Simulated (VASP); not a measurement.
# CaAlSiH: single point with LDA

CaAlSiH:

```
CELL_PARAMETERS angstrom
4.08955 0.00000 0.00000
-2.04478 3.54166 0.00000
0.00000 0.00000 4.45758
ATOMIC_POSITIONS crystal
Ca 0.00000 0.00000 0.00709
Al 0.66667 0.33333 0.46420
Si 0.33333 0.66667 0.56585
H 0.66667 0.33333 0.06956
```

| Quantity | Value |
| --- | --- |
| Program | VASP 6.6.1 |
| Task | single point |
| Functional | LDA |
| Potentials or basis | VASP PAW LDA potentials, release 64 (Ca_sv, Al, Si, H) |
| Cutoff | 520 eV |
| k mesh | 9 × 9 × 8 |
| Occupations | gaussian, width 0.03 eV |
| Spin | no spin polarisation |

```
Pressure               : 0.1 GPa
Largest force          : 0.006 eV/Å
Band gap on the k mesh : 0.10 eV, indirect (least direct gap 0.97 eV)
```

Forces in eV/Å, atoms in the order of the input:
```
Ca   0.000  0.000  0.002
Al   0.000  0.000  0.006
Si   0.000  0.000 -0.002
H    0.000  0.000 -0.005
```

Stress tensor (GPa, compression positive):
```
0.18 0.00 0.00
0.00 0.18 0.00
0.00 0.00 0.09
```

Levels at points of the mesh, in eV from the valence-band top:
```
           k point  band 7  band 8  band 9  band 10  band 11  band 12
(0.00, 0.00, 0.00)   -2.02   -1.36   -1.36     1.17     2.27     2.27
(0.00, 0.00, 0.50)   -0.78   -0.78    0.00     0.97     0.97     1.84
```

It took 66 s on 1 thread of Intel(R) Xeon(R) Platinum 8488C (Sapphire Rapids) (shared host), peak memory 0.23 GiB.

A k mesh can miss the band edges.
